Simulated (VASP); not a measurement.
# As in VASP: single point with PBE+D4

Aim: the single point of As with PBE+D4.

Everything below comes from runs of VASP 6.6.1. Logs are shortened: lines on timing, memory, paths and dates and some standing lists are left out, and cuts for length are marked.

**1. The cell of the first run**

The cell holds a slab with vacuum, 2 atoms: a = 3.595 Å, b = 3.595 Å, c = 22.480 Å, α = 90.00°, β = 90.00°, γ = 120.00°.

**2. Single point, PBE+D4**

Contents of INCAR:

```
SYSTEM = As
PREC     = Accurate       ! precision mode
ENCUT    = 400            ! plane-wave cutoff, eV
EDIFF    = 1E-6           ! SCF threshold, eV
ISMEAR   = 0              ! smearing method
SIGMA    = 0.04           ! smearing width, eV
LREAL    = .False.        ! projectors in reciprocal space
LASPH    = .True.         ! aspherical terms in the spheres
NELM     = 120            ! most SCF steps
ALGO     = Normal         ! electronic algorithm
ISIF     = 2              ! what is computed and relaxed
LWAVE    = .False.        ! write WAVECAR
LCHARG   = .True.         ! write CHGCAR
LDIPOL   = .True.       
IDIPOL   = 3            
DIPOL    = 0.5 0.5 0.645
GGA      = PE             ! functional
IVDW     = 13             ! dispersion correction
LELF     = .True.         ! ELF
LVHAR    = .True.       
LVACPOTAV= .True.       
NBANDS   = 12             ! bands
GGA_COMPAT= .False.      
NELMDL   = -8
```

Contents of KPOINTS:

```
Automatic mesh
0
Gamma
  12 12 1
  0 0 0
```

Contents of POSCAR:

```
As
1.0
    3.5953302845      0.0000000000      0.0000000000
   -1.7976651423      3.1136473614      0.0000000000
    0.0000000000      0.0000000000     22.4800000000
As
2
Direct
    0.6666666667      0.3333333333      0.6140874982
    0.0000000000      0.0000000000      0.6759673108
```

Potentials or basis: VASP PAW PBE potentials, release 64 (As).

Command:

```sh
cat potpaw_PBE.64/As/POTCAR > POTCAR
mpirun -np 1 vasp_std > vasp.out
```

OUTCAR:

```text
SYSTEM = As
   PREC = Accurate
   ENCUT = 400
   EDIFF = 1E-6
   ISMEAR = 0
   LREAL = .False.
   LASPH = .True.
   NELM = 120
   ISIF = 2
   GGA = PE
   IVDW = 13
   NELMDL = -8

 ion  position               nearest neighbor table
   1  0.667  0.333  0.614-   2 2.50   2 2.50   2 2.50
   2  0.000  0.000  0.676-   1 2.50   1 2.50   1 2.50

  LATTYP: Found a hexagonal cell.
 ALAT       =     3.5953302845
 C/A-ratio  =     6.2525549035

  Lattice vectors:

 A1 = (   3.5953302845,   0.0000000000,   0.0000000000)
 A2 = (  -1.7976651423,   3.1136473614,   0.0000000000)
 A3 = (   0.0000000000,   0.0000000000,  22.4800000000)

Analysis of symmetry for initial positions (statically):
=====================================================================
 Subroutine PRICEL returns:
 Original cell was already a primitive cell.

 Routine SETGRP: Setting up the symmetry group for a
 hexagonal supercell.

 Subroutine GETGRP returns: Found 12 space group operations
 (whereof  6 operations were pure point group operations)
 out of a pool of 24 trial point group operations.

The static configuration has the point symmetry C_3v.
 The point group associated with its full space group is D_3d.

Analysis of symmetry for dynamics (positions and initial velocities):
=====================================================================
 Subroutine PRICEL returns:
 Original cell was already a primitive cell.

 Routine SETGRP: Setting up the symmetry group for a
 hexagonal supercell.

 Subroutine GETGRP returns: Found 12 space group operations
 (whereof  6 operations were pure point group operations)
 out of a pool of 24 trial point group operations.

The dynamic configuration has the point symmetry C_3v.
 The point group associated with its full space group is D_3d.

 Subroutine INISYM returns: Found 12 space group operations
 (whereof  6 operations are pure point group operations),
 and found     1 'primitive' translations

----------------------------------------------------------------------------------------

                                     Primitive cell

  volume of cell :     251.6544

  direct lattice vectors                    reciprocal lattice vectors
     3.595330285  0.000000000  0.000000000     0.278138563  0.160583374  0.000000000
    -1.797665142  3.113647361  0.000000000     0.000000000  0.321166749  0.000000000
     0.000000000  0.000000000 22.480000000     0.000000000  0.000000000  0.044483986

  length of vectors
     3.595330285  3.595330285 22.480000000     0.321166749  0.321166749  0.044483986

  position of ions in fractional coordinates (direct lattice)
     0.666666667  0.333333333  0.614087498
     0.000000000  0.000000000  0.675967311

  ion indices of the primitive-cell ions
   primitive index   ion index
                 1           1
                 2           2

----------------------------------------------------------------------------------------

 KPOINTS: Automatic mesh

Automatic generation of k-mesh.
 Grid dimensions read from file:
 generate k-points for:   12   12    1

 Generating k-lattice:

  Cartesian coordinates                     Fractional coordinates (reciprocal lattice)
     0.023178214  0.013381948  0.000000000     0.083333333  0.000000000  0.000000000
     0.000000000  0.026763896  0.000000000     0.000000000  0.083333333  0.000000000
     0.000000000  0.000000000  0.044483986     0.000000000  0.000000000  1.000000000

  Length of vectors
     0.026763896  0.026763896  0.044483986

  Shift w.r.t. Gamma in fractional coordinates (k-lattice)
     0.000000000  0.000000000  0.000000000

 Subroutine IBZKPT returns following result:
 ===========================================

 Found     19 irreducible k-points:

 Following reciprocal coordinates:
            Coordinates               Weight
  0.000000  0.000000  0.000000      1.000000
  0.083333 -0.000000  0.000000      6.000000
  0.166667  0.000000  0.000000      6.000000
  0.250000  0.000000  0.000000      6.000000
  0.333333  0.000000  0.000000      6.000000
  0.416667 -0.000000  0.000000      6.000000
[... 11 lines left out ...]
  0.333333  0.250000  0.000000     12.000000
  0.333333  0.333333  0.000000      2.000000
   k-points           NKPTS =     19   k-points in BZ     NKDIM =     19   number of bands    NBANDS=     12
   number of dos      NEDOS =    301   number of ions     NIONS =      2
   total plane-waves  NPLWV =  86400
   dimension x,y,z NGX =    24 NGY =   24 NGZ =  150
   dimension x,y,z NGXF=    48 NGYF=   48 NGZF=  300
   ions per type =               2
   NGX,Y,Z   is equivalent  to a cutoff of  11.10, 11.10, 11.09 a.u.
   NGXF,Y,Z  is equivalent  to a cutoff of  22.19, 22.19, 22.19 a.u.
 SYSTEM =  As
   PREC   = accura    normal or accurate (medium, high low for compatibility)
   ISTART =      0    job   : 0-new  1-cont  2-samecut
   ICHARG =      2    charge: 1-file 2-atom 10-const
   ISPIN  =      1    spin polarized calculation?
   LNONCOLLINEAR =      F non collinear calculations
   LSORBIT =      F    spin-orbit coupling
   LASPH  =      T    aspherical Exc in radial PAW
   ENCUT  =  400.0 eV  29.40 Ry    5.42 a.u.   5.86  5.86 36.66*2*pi/ulx,y,z
   NELM   =    120;   NELMIN=  2; NELMDL= -8     # of ELM steps
   EDIFF  = 0.1E-05   stopping-criterion for ELM
   LREAL  =      F    real-space projection
   EDIFFG = 0.1E-04   stopping-criterion for IOM
   NSW    =      0    number of steps for IOM
   IBRION =     -1    ionic relax: 0-MD 1-quasi-New 2-CG
   NFREE  =      0    steps in history (QN), initial steepest desc. (CG)
   ISIF   =      2    stress and relaxation
   ISYM   =      2    0-nonsym 1-usesym 2-fastsym
   POTIM  = 0.5000    time-step for ionic-motion
   TEBEG  =    0.0;   TEEND  =   0.0 temperature during run
   PSTRESS=    0.0 pullay stress
   NELECT =      10.0000    total number of electrons
   NUPDOWN=      -1.0000    fix difference up-down
   EMIN   =  10.00;   EMAX   =-10.00  energy-range for DOS
   EFERMI =   0.00;   METHOD = LEGACY
   ISMEAR =     0;   SIGMA  =   0.04  broadening in eV -4-tet -1-fermi 0-gaus
   EFERMI_NEDOS =   21; number of points for ismear=-14 and -15
   IALGO  =     38    algorithm
   IMIX   =      4    mixing-type and parameters
     AMIX     =   0.40;   BMIX     =  1.00
     AMIX_MAG =   1.60;   BMIX_MAG =  1.00
  volume/ion in A,a.u.               =     125.83       849.12
  Fermi-wavevector in a.u.,A,eV,Ry     =   0.558650  1.055696  4.246243  0.312090
  Thomas-Fermi vector in A             =   1.593764
   LORBIT       =      0    0 simple, 1 ext, 2 COOP (PROOUT), +10 PAW based schemes
   GGA     = PE    functional components
   LHFCALC =     F    Hartree Fock is set to
   AEXX    =    0.0000 exact exchange contribution
   IVDW    =    13    specifies the selected vdW correction
   LEPSILON=     F    determine dielectric tensor
   LRPA    =     F    only Hartree local field effects (RPA)
 non-spin polarized calculation
 Gauss-broadening in eV      SIGMA  =   0.04
  energy-cutoff  :      400.00
  volume of cell :      251.65
 maximum number of plane-waves:      4600
 NGX is ok and might be reduce to    24

 number of electron      10.0000000 magnetization

 dipolmoment           0.000000      0.000000     -0.000000 electrons x Angstroem

 number of electron       9.9999997 magnetization

 dipolmoment           0.000000      0.000000      0.000001 electrons x Angstroem

 Free energy of the ion-electron system (eV)
  ---------------------------------------------------
  ext. energy  EPLUGINS =         0.00000000
  ---------------------------------------------------
  free energy    TOTEN  =        -9.33230605 eV

  energy without entropy =       -9.33230605  energy(sigma->0) =       -9.33230605

 E-fermi :  -3.4560     XC(G=0):  -2.3348

 val. band max:       -3.6892201605   @ k =   0.0000   0.0000   0.0000
 cond. band min:      -2.0688792853   @ k =   0.3333   0.0000   0.0000
 fundamental gap:      1.6203408752
 Fermi energy:        -3.4559701458

 k-point     1 :       0.0000    0.0000    0.0000
  band No.  band energies     occupation
      1     -17.2155      2.00000
      2     -10.8517      2.00000
      3      -4.2400      2.00000
      4      -3.6892      2.00000
      5      -3.6892      2.00000
      6      -1.7150      0.00000
      7      -0.1687      0.00000
      8      -0.1687      0.00000
      9       1.1642      0.00000
     10       1.3969      0.00000
     11       1.9954      0.00000
     12       2.4300      0.00000

 k-point     2 :       0.0833   -0.0000    0.0000
  band No.  band energies     occupation
      1     -17.1226      2.00000
      2     -10.8381      2.00000
      3      -4.5875      2.00000
      4      -4.1945      2.00000
      5      -3.8976      2.00000
      6      -1.0941      0.00000
      7      -0.2760      0.00000
      8       0.0450      0.00000
      9       1.2967      0.00000
     10       1.5079      0.00000
     11       2.1024      0.00000
     12       2.5412      0.00000

 k-point     3 :       0.1667    0.0000    0.0000
  band No.  band energies     occupation
      1     -16.8468      2.00000
      2     -10.8457      2.00000
      3      -5.9161      2.00000
      4      -4.3592      2.00000
      5      -4.0963      2.00000
      6      -1.4175      0.00000
      7       0.4194      0.00000
      8       0.4654      0.00000
      9       1.6298      0.00000
     10       1.8493      0.00000
     11       2.4141      0.00000
     12       2.8576      0.00000

 k-point     4 :       0.2500    0.0000    0.0000
  band No.  band energies     occupation
      1     -16.3979      2.00000
      2     -11.0371      2.00000
      3      -6.9240      2.00000
      4      -4.8474      2.00000
      5      -4.1005      2.00000
      6      -1.9517      0.00000
      7       0.6478      0.00000
      8       0.7711      0.00000
      9       1.9932      0.00000
     10       2.3738      0.00000
     11       2.9284      0.00000
     12       3.3349      0.00000

 k-point     5 :       0.3333    0.0000    0.0000
  band No.  band energies     occupation
      1     -15.8022      2.00000
      2     -11.5921      2.00000
      3      -7.3285      2.00000
      4      -5.2435      2.00000
      5      -4.4364      2.00000
      6      -2.0689      0.00000
      7       0.1670      0.00000
      8       0.8758      0.00000
      9       2.6679      0.00000
     10       2.8529      0.00000
     11       3.5072      0.00000
     12       4.0492      0.00000
[... 153 lines left out ...]
      1     -14.4765      2.00000
      2     -12.9443      2.00000
      3      -7.4680      2.00000
      4      -6.1544      2.00000
      5      -5.2550      2.00000
      6      -1.0076      0.00000
      7      -0.0189      0.00000
      8       0.5157      0.00000
      9       3.1209      0.00000
     10       5.0259      0.00000
     11       5.1346      0.00000
     12       5.3552      0.00000

 k-point    17 :       0.2500    0.2500    0.0000
  band No.  band energies     occupation
      1     -14.9160      2.00000
      2     -12.3919      2.00000
      3      -7.4444      2.00000
      4      -6.6316      2.00000
      5      -4.7410      2.00000
      6      -1.0490      0.00000
      7      -0.1712      0.00000
      8       1.2369      0.00000
      9       3.7887      0.00000
     10       3.8625      0.00000
     11       4.4389      0.00000
     12       4.7868      0.00000

 k-point    18 :       0.3333    0.2500    0.0000
  band No.  band energies     occupation
      1     -14.2748      2.00000
      2     -13.0435      2.00000
      3      -7.8538      2.00000
      4      -6.1499      2.00000
      5      -5.2337      2.00000
      6      -1.4315      0.00000
      7       0.4280      0.00000
      8       1.0115      0.00000
      9       4.0608      0.00000
     10       4.6788      0.00000
     11       4.8931      0.00000
     12       5.3724      0.00000

 k-point    19 :       0.3333    0.3333    0.0000
  band No.  band energies     occupation
      1     -13.6433      2.00000
      2     -13.6433      2.00000
      3      -8.0867      2.00000
      4      -5.6723      2.00000
      5      -5.6723      2.00000
      6      -1.6778      0.00000
      7       0.9098      0.00000
      8       0.9098      0.00000
      9       4.4025      0.00000
     10       5.2483      0.00000
     11       5.2483      0.00000
     12       6.0310      0.00000

------------------------ aborting loop because EDIFF is reached ----------------------------------------

  DFT-D4 for vdW energy calculation

  Edisp (eV):   -0.48721

  FORCE on cell =-STRESS in cart. coord.  units (eV):
  Direction    XX          YY          ZZ          XY          YZ          ZX
  --------------------------------------------------------------------------------------
  -------------------------------------------------------------------------------------
  Total      -0.29547    -0.29547     0.10671     0.00000     0.00000    -0.00000
  in kB      -1.88113    -1.88113     0.67936     0.00000     0.00000    -0.00000
  external pressure =       -1.03 kB  Pullay stress =        0.00 kB

 VOLUME and BASIS-vectors are now :
 -----------------------------------------------------------------------------
  energy-cutoff  :      400.00
  volume of cell :      251.65
      direct lattice vectors                 reciprocal lattice vectors
     3.595330285  0.000000000  0.000000000     0.278138563  0.160583374  0.000000000
    -1.797665142  3.113647361  0.000000000     0.000000000  0.321166749  0.000000000
     0.000000000  0.000000000 22.480000000     0.000000000  0.000000000  0.044483986

 POSITION                                       TOTAL-FORCE (eV/Angst)
 -----------------------------------------------------------------------------------
      1.79767      1.03788     13.80469        -0.000000      0.000000     -0.075213
      0.00000      0.00000     15.19575         0.000000     -0.000000      0.075213
 -----------------------------------------------------------------------------------
    total drift:                               -0.000000      0.000000      0.000008

  FREE ENERGIE OF THE ION-ELECTRON SYSTEM (eV)
  ---------------------------------------------------
  free  energy   TOTEN  =        -9.8195120563 eV

  energy  without entropy=       -9.8195120563  energy(sigma->0) =       -9.81951206

 vacuum level on the upper side and lower side of the slab         1.682         1.682
```

It took 60 s on 1 thread of Intel Xeon 8259CL, shared host; peak memory 0.27 GiB.

Results:

```yaml
Free_energy: -9.8195 eV
Largest_force: 0.075 eV/Å
Band_gap_on_the_k_mesh: 1.62 eV (least direct gap 1.97 eV)
Dispersion_energy_per_atom: -0.244 eV
```

Forces on the atoms (eV/Å):
```
As   0.000  0.000 -0.075
As   0.000  0.000  0.075
```
